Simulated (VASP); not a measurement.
# Se (P6_3/mmc) in VASP: single point with PBE

Aim: the single point of Se with PBE.

All numbers are computed with VASP 6.6.1; they aren't measurements. Logs are shortened: lines on timing, memory, paths and dates and some standing lists are left out, and cuts for length are marked.

## Step 1: The cell of the first run

The structure is hexagonal, space group P6_3/mmc (No. 194). The conventional cell has a = 3.618 Å, b = 3.618 Å, c = 3.833 Å, α = 90.00°, β = 90.00°, γ = 120.00°. Within 3.9 Å of Se (site symmetry -6m2) lie 14 Se at 2.83 to 3.83 Å.

This isn't the form of Se at room conditions, which is trigonal, of chains.

## Step 2: Single point, PBE

Input file INCAR:

```
SYSTEM = Se
PREC     = Accurate       ! precision mode
ENCUT    = 520            ! plane-wave cutoff, eV
EDIFF    = 1E-7           ! SCF threshold, eV
ISMEAR   = -1             ! smearing method
SIGMA    = 0.1            ! smearing width, eV
LREAL    = .FALSE.        ! projectors in reciprocal space
LASPH    = .TRUE.         ! aspherical terms in the spheres
NELM     = 100            ! most SCF steps
ALGO     = Normal         ! electronic algorithm
ISIF     = 2              ! what is computed and relaxed
LWAVE    = .FALSE.        ! write WAVECAR
LCHARG   = .FALSE.        ! write CHGCAR
GGA      = PE             ! functional
NBANDS   = 13             ! bands
```

Input file KPOINTS:

```
regular mesh
0
G
  14 14 8
  0 0 0
```

Input file POSCAR:

```
Se
1.0
    3.6178332791      0.0000000000      0.0000000000
   -1.8089166395      3.1331355264      0.0000000000
    0.0000000000      0.0000000000      3.8327876166
Se
2
Direct
    0.3333333333      0.6666666667      0.2500000000
    0.6666666667      0.3333333333      0.7500000000
```

Potentials or basis: VASP PAW PBE potentials, release 64 (Se).

Command:

```bash
$ cat potpaw_PBE.64/Se/POTCAR > POTCAR
$ mpirun -np 1 vasp_std > vasp.out
```

OUTCAR:

```text
SYSTEM = Se
   PREC = Accurate
   ENCUT = 520
   EDIFF = 1E-7
   ISMEAR = -1
   LREAL = .FALSE.
   LASPH = .TRUE.
   NELM = 100
   ISIF = 2
   GGA = PE

 ion  position               nearest neighbor table
   1  0.333  0.667  0.250-
   2  0.667  0.333  0.750-

  LATTYP: Found a hexagonal cell.
 ALAT       =     3.6178332791
 C/A-ratio  =     1.0594152137

  Lattice vectors:

 A1 = (   3.6178332791,   0.0000000000,   0.0000000000)
 A2 = (  -1.8089166395,   3.1331355264,   0.0000000000)
 A3 = (   0.0000000000,   0.0000000000,   3.8327876166)

Analysis of symmetry for initial positions (statically):
=====================================================================
 Subroutine PRICEL returns:
 Original cell was already a primitive cell.

 Routine SETGRP: Setting up the symmetry group for a
 hexagonal supercell.

 Subroutine GETGRP returns: Found 24 space group operations
 (whereof 12 operations were pure point group operations)
 out of a pool of 24 trial point group operations.

The static configuration has the point symmetry D_3d.
 The point group associated with its full space group is D_6h.

Analysis of symmetry for dynamics (positions and initial velocities):
=====================================================================
 Subroutine PRICEL returns:
 Original cell was already a primitive cell.

 Routine SETGRP: Setting up the symmetry group for a
 hexagonal supercell.

 Subroutine GETGRP returns: Found 24 space group operations
 (whereof 12 operations were pure point group operations)
 out of a pool of 24 trial point group operations.

The dynamic configuration has the point symmetry D_3d.
 The point group associated with its full space group is D_6h.

 Subroutine INISYM returns: Found 24 space group operations
 (whereof 12 operations are pure point group operations),
 and found     1 'primitive' translations

----------------------------------------------------------------------------------------

                                     Primitive cell

  volume of cell :      43.4453

  direct lattice vectors                    reciprocal lattice vectors
     3.617833279  0.000000000  0.000000000     0.276408536  0.159584543  0.000000000
    -1.808916640  3.133135526  0.000000000     0.000000000  0.319169085  0.000000000
     0.000000000  0.000000000  3.832787617     0.000000000  0.000000000  0.260906708

  length of vectors
     3.617833279  3.617833279  3.832787617     0.319169085  0.319169085  0.260906708

  position of ions in fractional coordinates (direct lattice)
     0.333333333  0.666666667  0.250000000
     0.666666667  0.333333333  0.750000000

  ion indices of the primitive-cell ions
   primitive index   ion index
                 1           1
                 2           2

----------------------------------------------------------------------------------------

 KPOINTS: regular mesh

Automatic generation of k-mesh.
 Grid dimensions read from file:
 generate k-points for:   14   14    8

 Generating k-lattice:

  Cartesian coordinates                     Fractional coordinates (reciprocal lattice)
     0.019743467  0.011398896  0.000000000     0.071428571  0.000000000  0.000000000
     0.000000000  0.022797792  0.000000000     0.000000000  0.071428571  0.000000000
     0.000000000  0.000000000  0.032613339     0.000000000  0.000000000  0.125000000

  Length of vectors
     0.022797792  0.022797792  0.032613339

  Shift w.r.t. Gamma in fractional coordinates (k-lattice)
     0.000000000  0.000000000  0.000000000

 Subroutine IBZKPT returns following result:
 ===========================================

 Found    120 irreducible k-points:

 Following reciprocal coordinates:
            Coordinates               Weight
  0.000000  0.000000  0.000000      1.000000
  0.071429  0.000000  0.000000      6.000000
  0.142857  0.000000  0.000000      6.000000
  0.214286 -0.000000  0.000000      6.000000
  0.285714  0.000000  0.000000      6.000000
  0.357143  0.000000  0.000000      6.000000
[... 16 lines left out ...]
  0.285714  0.285714  0.000000      6.000000
  0.357143  0.285714  0.000000      6.000000
 [... further k-points ...]
   k-points           NKPTS =    120   k-points in BZ     NKDIM =    120   number of bands    NBANDS=     13
   number of dos      NEDOS =    301   number of ions     NIONS =      2
   total plane-waves  NPLWV =  23520
   dimension x,y,z NGX =    28 NGY =   28 NGZ =   30
   dimension x,y,z NGXF=    56 NGYF=   56 NGZF=   60
   ions per type =               2
   NGX,Y,Z   is equivalent  to a cutoff of  12.87, 12.87, 13.01 a.u.
   NGXF,Y,Z  is equivalent  to a cutoff of  25.73, 25.73, 26.02 a.u.
 SYSTEM =  Se
   PREC   = accura    normal or accurate (medium, high low for compatibility)
   ISTART =      0    job   : 0-new  1-cont  2-samecut
   ICHARG =      2    charge: 1-file 2-atom 10-const
   ISPIN  =      1    spin polarized calculation?
   LNONCOLLINEAR =      F non collinear calculations
   LSORBIT =      F    spin-orbit coupling
   LASPH  =      T    aspherical Exc in radial PAW
   ENCUT  =  520.0 eV  38.22 Ry    6.18 a.u.   6.73  6.73  7.13*2*pi/ulx,y,z
   NELM   =    100;   NELMIN=  2; NELMDL= -5     # of ELM steps
   EDIFF  = 0.1E-06   stopping-criterion for ELM
   LREAL  =      F    real-space projection
   EDIFFG = 0.1E-05   stopping-criterion for IOM
   NSW    =      0    number of steps for IOM
   IBRION =     -1    ionic relax: 0-MD 1-quasi-New 2-CG
   NFREE  =      0    steps in history (QN), initial steepest desc. (CG)
   ISIF   =      2    stress and relaxation
   ISYM   =      2    0-nonsym 1-usesym 2-fastsym
   POTIM  = 0.5000    time-step for ionic-motion
   TEBEG  =    0.0;   TEEND  =   0.0 temperature during run
   PSTRESS=    0.0 pullay stress
   NELECT =      12.0000    total number of electrons
   NUPDOWN=      -1.0000    fix difference up-down
   EMIN   =  10.00;   EMAX   =-10.00  energy-range for DOS
   EFERMI =   0.00;   METHOD = LEGACY
   ISMEAR =    -1;   SIGMA  =   0.10  broadening in eV -4-tet -1-fermi 0-gaus
   EFERMI_NEDOS =   21; number of points for ismear=-14 and -15
   IALGO  =     38    algorithm
   IMIX   =      4    mixing-type and parameters
     AMIX     =   0.40;   BMIX     =  1.00
     AMIX_MAG =   1.60;   BMIX_MAG =  1.00
  volume/ion in A,a.u.               =      21.72       146.59
  Fermi-wavevector in a.u.,A,eV,Ry     =   1.066157  2.014744 15.465611  1.136690
  Thomas-Fermi vector in A             =   2.201732
   LORBIT       =      0    0 simple, 1 ext, 2 COOP (PROOUT), +10 PAW based schemes
   GGA     = PE    functional components
   LHFCALC =     F    Hartree Fock is set to
   AEXX    =    0.0000 exact exchange contribution
   IVDW    =     0    specifies the selected vdW correction
   LEPSILON=     F    determine dielectric tensor
   LRPA    =     F    only Hartree local field effects (RPA)
 non-spin polarized calculation
  energy-cutoff  :      520.00
  volume of cell :       43.45
 maximum number of plane-waves:      1188
 NGX is ok and might be reduce to    28

 number of electron      12.0000001 magnetization

 Free energy of the ion-electron system (eV)
  ---------------------------------------------------
  ext. energy  EPLUGINS =         0.00000000
  ---------------------------------------------------
  free energy    TOTEN  =        -6.29775883 eV

  energy without entropy =       -6.26149023  energy(sigma->0) =       -6.27962453

 E-fermi :   4.9746     XC(G=0): -10.1532

 val. band max:        4.9698962615   @ k =   0.2143  -0.0000   0.0000
 cond. band min:       4.9806406525   @ k =   0.1429   0.0000   0.3750
 fundamental gap:      0.0107443910
 Fermi energy:         4.9745748374

 k-point     1 :       0.0000    0.0000    0.0000
  band No.  band energies     occupation
      1     -11.1605      2.00000
      2      -5.1947      2.00000
      3       0.0077      2.00000
      4       2.7390      2.00000
      5       2.7390      2.00000
      6       5.8750      0.00025
      7       5.8750      0.00025
      8       8.4979      0.00000
      9       9.1542      0.00000
     10      12.3307      0.00000
     11      15.0450      0.00000
     12      15.0450      0.00000
     13      16.7585      0.00000

 k-point     2 :       0.0714    0.0000    0.0000
  band No.  band energies     occupation
      1     -11.1026      2.00000
      2      -5.2536      2.00000
      3       0.0699      2.00000
      4       2.5452      2.00000
      5       2.6101      2.00000
      6       5.7340      0.00101
      7       6.0130      0.00006
      8       8.3002      0.00000
      9       9.4019      0.00000
     10      12.5913      0.00000
     11      14.7284      0.00000
     12      15.0618      0.00000
     13      16.5703      0.00000

 k-point     3 :       0.1429    0.0000    0.0000
  band No.  band energies     occupation
      1     -10.9307      2.00000
      2      -5.4363      2.00000
      3       0.2549      2.00000
      4       2.0886      2.00000
      5       2.3004      2.00000
      6       5.3822      0.03337
      7       6.3377      0.00000
      8       7.7655      0.00000
      9      10.0268      0.00000
     10      12.7783      0.00000
     11      14.7367      0.00000
     12      15.1807      0.00000
     13      16.1470      0.00000
[... 305 lines left out ...]
 k-point    23 :       0.2857    0.2857    0.0000
  band No.  band energies     occupation
      1      -8.8273      2.00000
      2      -7.7312      2.00000
      3      -0.8337      2.00000
      4       2.5830      2.00000
      5       2.7477      2.00000
      6       3.9250      1.99994
      7       3.9391      1.99994
      8       6.3765      0.00000
      9      12.0482      0.00000
     10      12.1740      0.00000
     11      12.8653      0.00000
     12      15.6521      0.00000
     13      20.0925      0.00000

 k-point    24 :       0.3571    0.2857    0.0000
  band No.  band energies     occupation
      1      -8.5117      2.00000
      2      -8.0468      2.00000
      3      -0.9677      2.00000
      4       2.9523      2.00000
      5       3.0676      2.00000
      6       3.5267      2.00000
      7       3.6410      2.00000
      8       6.3185      0.00000
      9      11.8931      0.00000
     10      12.2940      0.00000
     11      13.8698      0.00000
     12      14.3183      0.00000
     13      20.4760      0.00000

 [... further k-points ...]

------------------------ aborting loop because EDIFF is reached ----------------------------------------

  FORCE on cell =-STRESS in cart. coord.  units (eV):
  Direction    XX          YY          ZZ          XY          YZ          ZX
  --------------------------------------------------------------------------------------
  -------------------------------------------------------------------------------------
  Total        0.4399430      0.4399430      0.4433538      0.0000000      0.0000000     -0.0000000
  in kB       16.2242462     16.2242462     16.3500276      0.0000000      0.0000000     -0.0000000
  external PRESSURE =      16.2661734 kB  Pullay stress =       0.0000000 kB

 VOLUME and BASIS-vectors are now :
 -----------------------------------------------------------------------------
  energy-cutoff  :      520.00
  volume of cell :       43.45
      direct lattice vectors                 reciprocal lattice vectors
     3.617833279  0.000000000  0.000000000     0.276408536  0.159584543  0.000000000
    -1.808916640  3.133135526  0.000000000     0.000000000  0.319169085  0.000000000
     0.000000000  0.000000000  3.832787617     0.000000000  0.000000000  0.260906708

 POSITION                                       TOTAL-FORCE (eV/Angst)
 -----------------------------------------------------------------------------------
     -0.00000      2.08876      0.95820         0.000000     -0.000000      0.000000
      1.80892      1.04438      2.87459        -0.000000      0.000000      0.000000
 -----------------------------------------------------------------------------------
    total drift:                               -0.000000      0.000000      0.000000

  FREE ENERGIE OF THE ION-ELECTRON SYSTEM (eV)
  ---------------------------------------------------
  free  energy   TOTEN  =        -6.2977588332 eV

  energy  without entropy=       -6.2614902326  energy(sigma->0) =       -6.27962453
```

It took 19 s on 1 thread of Intel Xeon 8481C, shared host; peak memory 0.2 GiB.

What came out:

- Free energy: -6.2978 eV
- Pressure: 1.6 GPa
- Band gap on the k mesh: zero (bands 6 and 7 overlap by 2.23 eV)

Levels at points of the mesh, in eV from the Fermi level:
| k point | band 3 | band 4 | band 5 | band 6 | band 7 | band 8 | band 9 | band 10 |
| --- | --- | --- | --- | --- | --- | --- | --- | --- |
| (0.00, 0.00, 0.00) | -4.97 | -2.24 | -2.24 | 0.90 | 0.90 | 3.52 | 4.18 | 7.36 |
| (0.50, 0.00, 0.00) | -4.27 | -3.85 | -2.83 | -0.83 | -0.64 | 2.33 | 4.09 | 9.75 |
| (0.00, 0.00, 0.50) | -0.97 | -0.97 | -0.58 | -0.58 | -0.58 | -0.58 | 8.20 | 8.20 |
| (0.50, 0.00, 0.50) | -6.33 | -6.33 | -1.64 | -1.64 | 1.17 | 1.17 | 8.86 | 8.86 |
